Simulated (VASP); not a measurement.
SrNi3: single point with PBE

Crystal: SrNi3.

```xyz
4
Lattice="3.9946 0.0000 0.0000 0.0000 3.9946 0.0000 0.0000 0.0000 3.9946" Properties=species:S:1:pos:R:3 pbc="T T T"
Sr    0.0000    0.0000    0.0000
Ni    0.0000    1.9973    1.9973
Ni    1.9973    1.9973    0.0000
Ni    1.9973    0.0000    1.9973
```

```yaml
Program: VASP 6.6.1
Task: single point
Functional: PBE
Potentials_or_basis: VASP PAW PBE potentials, release 64 (Sr_sv, Ni)
Cutoff: 520 eV
k_mesh: 8 × 8 × 8
Occupations: gaussian, width 0.05 eV
Spin: no spin polarisation
```

```json
{
  "Pressure": "0.5 GPa",
  "Band gap on the k mesh": "zero (bands 20 and 21 overlap by 0.30 eV)"
}
```

Levels at points of the mesh, in eV from the Fermi level:
| k point | band 16 | band 17 | band 18 | band 19 | band 20 | band 21 | band 22 | band 23 | band 24 | band 25 |
| --- | --- | --- | --- | --- | --- | --- | --- | --- | --- | --- |
| (0.00, 0.00, 0.00) | -0.28 | -0.02 | 0.12 | 0.12 | 0.12 | 3.36 | 3.36 | 3.52 | 3.52 | 3.52 |
| (0.50, 0.00, 0.00) | -0.61 | -0.58 | -0.54 | -0.54 | -0.22 | 0.12 | 2.84 | 2.84 | 3.21 | 6.61 |
| (0.50, 0.50, 0.00) | -0.76 | -0.65 | -0.65 | -0.51 | -0.44 | -0.10 | 1.46 | 1.46 | 4.07 | 4.07 |
| (0.50, 0.50, 0.50) | -0.65 | 0.00 | 0.00 | 0.00 | 0.03 | 1.98 | 1.98 | 1.98 | 2.60 | 2.60 |

It took 70 s on 1 thread of Intel(R) Xeon(R) Platinum 8488C (Sapphire Rapids) (shared host), peak memory 0.2 GiB.

Spin polarisation is off, so any magnetic state and its effect on volume and gap are missing.
